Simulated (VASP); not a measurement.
**Pb: single point with LDA**

Crystal: Pb.

```
Pb
1.0
     0.00000    1.95458    1.95458
     1.95458    0.00000    1.95458
     1.95458    1.95458    0.00000
Pb
1
Direct
  0.00000 0.00000 0.00000
```

- Program: VASP 6.6.1
- Task: single point
- Functional: LDA
- Potentials or basis: VASP PAW LDA potentials, release 64 (Pb_d)
- Cutoff: 500 eV
- k mesh: 17 × 17 × 17
- Occupations: fermi-dirac, width 0.08 eV
- Spin: no spin polarisation
- Dipole correction: no
- Further INCAR settings: ALGO = Normal; EDIFF = 1e-06; NBANDS = 13

```json
{
 "Pressure": "181.4 GPa",
 "Band gap on the k mesh": "zero (bands 7 and 8 overlap by 11.65 eV)"
}
```

Levels at points of the mesh, in eV from the Fermi level:
```tsv
k point	band 3	band 4	band 5	band 6	band 7	band 8	band 9	band 10	band 11	band 12
(0.00, 0.00, 0.00)	-19.70	-19.70	-18.73	-18.73	7.87	11.57	11.57	11.57	18.12	19.30
```

Run time: 22 s on 1 thread of Intel(R) Xeon(R) Processor (Emerald Rapids), with other jobs on the host, peak memory 0.14 GiB.

Caveat: the cell stands under pressure; spin-orbit coupling is left out, which moves the levels of the heavy elements.
